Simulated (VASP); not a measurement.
# MnO2 (Pmmn) in VASP: single point with PBE+D3(BJ)+U

Aim: the single point of MnO2 with PBE+D3(BJ)+U.

Program: VASP 6.6.1. These are calculated values, not measurements. Logs are shortened: lines on timing, memory, paths and dates and some standing lists are left out, and cuts for length are marked.

### Step 1. The cell of the first run

It takes space group Pmmn (No. 59, orthorhombic). Conventional cell: a = 2.896 Å, b = 3.854 Å, c = 5.829 Å, α = 90.00°, β = 90.00°, γ = 90.00°. Mn (site symmetry mm2) has 6 O at 1.83 to 2.04 Å within 2.4 Å. Within 2.4 Å of O (site symmetry mm2) lie 2 Mn at 1.83 Å. O (site symmetry mm2) has 4 Mn at 1.99 to 2.04 Å and 5 O at 2.55 to 2.59 Å within 2.6 Å.

### Step 2. Single point, PBE+D3(BJ)+U, collinear spin, ferrimagnetic start

INCAR reads:

```
  PREC = Accurate
  ENCUT = 520
  EDIFF = 1E-6
  ISMEAR = 0
  SIGMA = 0.1
  LREAL = False
  LASPH = True
  NELM = 150
  ALGO = Normal
  ISIF = 2
  LWAVE = False
  LCHARG = True
  ISPIN = 2
  MAGMOM = 3.57 3.57 -0.59 -0.59 -0.23 -0.23
  LORBIT = 11
  LMAXMIX = 4
  LDAU = True
  LDAUTYPE = 2
  LDAUL = 2 -1
  LDAUU = 3.9 0
  LDAUJ = 0 0
  LDAUPRINT = 1
  GGA = PE
  IVDW = 12
  LELF = True
  LVHAR = True
  NBANDS = 38
```

KPOINTS reads:

```
Automatic mesh
0
Gamma
  6 4 4
```

POSCAR reads:

```
MnO2
1.0
    2.8955677025      0.0000000000      0.0000000000
    0.0000000000      3.8542917691      0.0000000000
    0.0000000000      0.0000000000      5.8285801035
Mn O
2 4
Direct
    0.0000000000      0.0000000000      0.6652746956
    0.5000000000      0.5000000000      0.3347253044
    0.0000000000      0.5000000000      0.1439170061
    0.5000000000      0.0000000000      0.8560829939
    0.0000000000      0.5000000000      0.5810136651
    0.5000000000      0.0000000000      0.4189863349
```

Potentials or basis: VASP PAW PBE potentials, release 64 (Mn_pv, O).

On the command line:

```
$ cat potpaw_PBE.64/Mn_pv/POTCAR potpaw_PBE.64/O/POTCAR > POTCAR
$ mpirun -np 1 vasp_std > vasp.out
```

OUTCAR:

```text
PREC = Accurate
   ENCUT = 520
   EDIFF = 1E-6
   ISMEAR = 0
   LREAL = False
   LASPH = True
   NELM = 150
   ISIF = 2
   ISPIN = 2
   LORBIT = 11
   GGA = PE
   IVDW = 12
 IVDW          = 12

 ion  position               nearest neighbor table
   1  0.000  0.000  0.665-   4 1.83   4 1.83   5 1.99   5 1.99   6 2.04   6 2.04   2 3.09   2 3.09
                             2 3.09   2 3.09
   2  0.500  0.500  0.335-   3 1.83   3 1.83   6 1.99   6 1.99   5 2.04   5 2.04   1 3.09   1 3.09
                             1 3.09   1 3.09
   3  0.000  0.500  0.144-   2 1.83   2 1.83
   4  0.500  0.000  0.856-   1 1.83   1 1.83
   5  0.000  0.500  0.581-   1 1.99   1 1.99   2 2.04   2 2.04
   6  0.500  0.000  0.419-   2 1.99   2 1.99   1 2.04   1 2.04

  LATTYP: Found a simple orthorhombic cell.
 ALAT       =     2.8955677025
 B/A-ratio  =     1.3311005527
 C/A-ratio  =     2.0129317296

  Lattice vectors:

 A1 = (   2.8955677025,   0.0000000000,   0.0000000000)
 A2 = (   0.0000000000,   3.8542917691,   0.0000000000)
 A3 = (   0.0000000000,   0.0000000000,   5.8285801035)

Analysis of symmetry for initial positions (statically):
=====================================================================
 Subroutine PRICEL returns:
 Original cell was already a primitive cell.

 Routine SETGRP: Setting up the symmetry group for a
 simple orthorhombic supercell.

 Subroutine GETGRP returns: Found  8 space group operations
 (whereof  4 operations were pure point group operations)
 out of a pool of  8 trial point group operations.

The static configuration has the point symmetry C_2v.
 The point group associated with its full space group is D_2h.

Analysis of symmetry for dynamics (positions and initial velocities):
=====================================================================
 Subroutine PRICEL returns:
 Original cell was already a primitive cell.

 Routine SETGRP: Setting up the symmetry group for a
 simple orthorhombic supercell.

 Subroutine GETGRP returns: Found  8 space group operations
 (whereof  4 operations were pure point group operations)
[... 229 lines left out ...]
  o =  0.5799  v =  0.0000  0.0000  0.0000  1.0000  0.0000  0.0000  0.0000  0.0000  0.0000  0.0000      0.0000  0.0000  0.0000  0.0000  0.0000  0.0000  0.0000  0.0000  0.0000  0.0000
  o =  0.6233  v =  0.0000  0.0000 -0.2952  0.0000 -0.9554  0.0000  0.0000  0.0000  0.0000  0.0000      0.0000  0.0000  0.0000  0.0000  0.0000  0.0000  0.0000  0.0000  0.0000  0.0000
  o =  0.9430  v =  0.0000  1.0000  0.0000  0.0000  0.0000  0.0000  0.0000  0.0000  0.0000  0.0000      0.0000  0.0000  0.0000  0.0000  0.0000  0.0000  0.0000  0.0000  0.0000  0.0000
  o =  0.9522  v =  0.0000  0.0000 -0.9554  0.0000  0.2952  0.0000  0.0000  0.0000  0.0000  0.0000      0.0000  0.0000  0.0000  0.0000  0.0000  0.0000  0.0000  0.0000  0.0000  0.0000
  o =  0.9621  v =  1.0000  0.0000  0.0000  0.0000  0.0000  0.0000  0.0000  0.0000  0.0000  0.0000      0.0000  0.0000  0.0000  0.0000  0.0000  0.0000  0.0000  0.0000  0.0000  0.0000

 number of electron      49.9999979 magnetization       5.9997438

 Free energy of the ion-electron system (eV)
  ---------------------------------------------------
  ext. energy  EPLUGINS =         0.00000000
  ---------------------------------------------------
  free energy    TOTEN  =       -41.55305825 eV

  energy without entropy =      -41.54714945  energy(sigma->0) =      -41.55010385

 E-fermi :   3.3706     XC(G=0): -10.9546

 val. band max:        3.3666157069   @ k =   0.3333   0.0000   0.2500
 cond. band min:       3.3840718363   @ k =   0.0000   0.0000   0.0000
 fundamental gap:      0.0174561295
 Fermi energy:         3.3705974473

 spin component 1

 k-point     1 :       0.0000    0.0000    0.0000
  band No.  band energies     occupation
      1     -47.3193      1.00000
      2     -47.2951      1.00000
      3     -47.2920      1.00000
      4     -47.2827      1.00000
      5     -47.2740      1.00000
      6     -47.2436      1.00000
[... 1913 lines left out ...]
     36      17.3045      0.00000
     37      18.3008      0.00000

 [... further k-points ...]

 [bands above 37 left out]

------------------------ aborting loop because EDIFF is reached ----------------------------------------

 Edisp (eV)   -0.82156

 E8    (eV) :    -0.2941

  FORCE on cell =-STRESS in cart. coord.  units (eV):
  Direction    XX          YY          ZZ          XY          YZ          ZX
  --------------------------------------------------------------------------------------
  -------------------------------------------------------------------------------------
  Total       0.22168    -0.16071     0.16501     0.00000     0.00000     0.00000
  in kB       5.45995    -3.95831     4.06421     0.00000     0.00000     0.00000
  external pressure =        1.86 kB  Pullay stress =        0.00 kB

 VOLUME and BASIS-vectors are now :
 -----------------------------------------------------------------------------
  energy-cutoff  :      520.00
  volume of cell :       65.05
      direct lattice vectors                 reciprocal lattice vectors
     2.895567703  0.000000000  0.000000000     0.345355420  0.000000000  0.000000000
     0.000000000  3.854291769  0.000000000     0.000000000  0.259451038  0.000000000
     0.000000000  0.000000000  5.828580104     0.000000000  0.000000000  0.171568372

 POSITION                                       TOTAL-FORCE (eV/Angst)
 -----------------------------------------------------------------------------------
      0.00000      0.00000      3.87761         0.000000      0.000000     -0.080479
      1.44778      1.92715      1.95097         0.000000      0.000000      0.080479
      0.00000      1.92715      0.83883         0.000000      0.000000     -0.097501
      1.44778      0.00000      4.98975         0.000000      0.000000      0.097501
      0.00000      1.92715      3.38648         0.000000      0.000000      0.041405
      1.44778      0.00000      2.44210         0.000000      0.000000     -0.041405
 -----------------------------------------------------------------------------------
    total drift:                                0.000000      0.000000      0.000000

  FREE ENERGIE OF THE ION-ELECTRON SYSTEM (eV)
  ---------------------------------------------------
  free  energy   TOTEN  =       -42.3746205054 eV

  energy  without entropy=      -42.3687117037  energy(sigma->0) =      -42.37166610

 total charge

# of ion       s       p       d       tot
------------------------------------------
    1        0.334   6.405   4.852  11.591
    2        0.334   6.405   4.852  11.591
    3        1.592   3.357   0.000   4.950
    4        1.592   3.357   0.000   4.950
    5        1.572   3.447   0.000   5.019
    6        1.572   3.447   0.000   5.019
--------------------------------------------------
tot          6.997  26.419   9.704  43.121

 magnetization (x)

# of ion       s       p       d       tot
------------------------------------------
    1        0.026   0.029   3.235   3.291
    2        0.026   0.029   3.235   3.291
    3        0.000  -0.183   0.000  -0.182
    4        0.000  -0.183   0.000  -0.182
    5        0.006  -0.139   0.000  -0.133
    6        0.006  -0.139   0.000  -0.133
--------------------------------------------------
tot          0.064  -0.584   6.471   5.950
```

stdout:

```text
POSCAR found type information on POSCAR MnO
 POSCAR found :  2 types and       6 ions
 scaLAPACK will be used
 LDA part: xc-table for (Slater+PW92), standard interpolation
 POSCAR, INCAR and KPOINTS ok, starting setup
 FFT: planning ... GRIDC
 FFT: planning ... GRID_SOFT
 FFT: planning ... GRID
 WAVECAR not read
 entering main loop
```

Run time: 3.9 min. Hardware: 1 thread of Oxide Virtual Turin-like, shared host; peak memory 0.25 GiB.

What came out:

- Free energy: -42.3746 eV
- Pressure: 0.2 GPa
- Largest force: 0.098 eV/Å
- Band gap on the k mesh: zero (filled and empty bands overlap)
- Net moment: 6.00 μB per cell
- Site moments: Mn +3.29; O -0.18, -0.13 μB
- Valence electrons inside the program's atomic spheres: Mn 11.59; O 4.95, 5.02
- Dispersion energy per atom: -0.137 eV

Forces in eV/Å, atoms in the order of the input:
```
Mn   0.000  0.000 -0.080
Mn   0.000  0.000  0.080
O    0.000  0.000 -0.098
O    0.000  0.000  0.098
O    0.000  0.000  0.041
O    0.000  0.000 -0.041
```

Stress tensor (GPa, compression positive):
```
 0.55  0.00  0.00
 0.00 -0.40  0.00
 0.00  0.00  0.41
```

Levels at points of the mesh, in eV from the Fermi level:
Spin up:
| k point | band 26 | band 27 | band 28 | band 29 | band 30 | band 31 |
| --- | --- | --- | --- | --- | --- | --- |
| (0.00, 0.00, 0.00) | -0.92 | -0.19 | 0.01 | 0.52 | 0.74 | 2.44 |
| (0.50, 0.00, 0.00) | -1.99 | -0.24 | -0.24 | -0.23 | -0.23 | 1.78 |
| (0.00, 0.50, 0.00) | -1.12 | -0.81 | -0.81 | 1.81 | 1.81 | 2.61 |
| (0.50, 0.50, 0.00) | -2.55 | -0.46 | -0.46 | 1.65 | 1.65 | 1.73 |
| (0.00, 0.00, 0.50) | -0.98 | -0.48 | 0.29 | 0.32 | 0.75 | 2.21 |
| (0.50, 0.00, 0.50) | -2.05 | -0.47 | -0.47 | -0.19 | -0.19 | 1.73 |
| (0.00, 0.50, 0.50) | -1.49 | -0.17 | -0.17 | 1.74 | 1.74 | 2.59 |
| (0.50, 0.50, 0.50) | -2.48 | -0.36 | -0.36 | 1.41 | 1.41 | 1.68 |
Spin down:
```
           k point  band 20  band 21  band 22  band 23  band 24  band 25
(0.00, 0.00, 0.00)    -1.49    -1.36    -1.35     2.41     2.79     2.94
(0.50, 0.00, 0.00)    -2.07    -1.80    -1.80     2.66     2.66     2.92
(0.00, 0.50, 0.00)    -1.98    -1.58    -1.58     2.72     2.72     3.11
(0.50, 0.50, 0.00)    -2.20    -1.62    -1.62     2.67     2.67     3.01
(0.00, 0.00, 0.50)    -2.02    -1.39    -1.39     2.42     2.94     2.94
(0.50, 0.00, 0.50)    -2.21    -1.81    -1.81     2.65     2.65     3.07
(0.00, 0.50, 0.50)    -2.34    -0.90    -0.90     2.76     2.76     3.08
(0.50, 0.50, 0.50)    -2.37    -1.38    -1.38     2.58     2.58     3.06
```

Eigenvalues of the final occupation matrices:
```csv
site,spin,trace,eigenvalues
site 1 d,1,4.06,0.58 0.62 0.94 0.95 0.96
site 1 d,2,0.82,0.08 0.09 0.10 0.23 0.31
site 2 d,1,4.06,0.58 0.62 0.94 0.95 0.96
site 2 d,2,0.82,0.08 0.09 0.10 0.23 0.31
```

Caveat: the k points lie up to 0.41 Å⁻¹ apart; pairwise dispersion overbinds metals, which lowers pressure and volume.
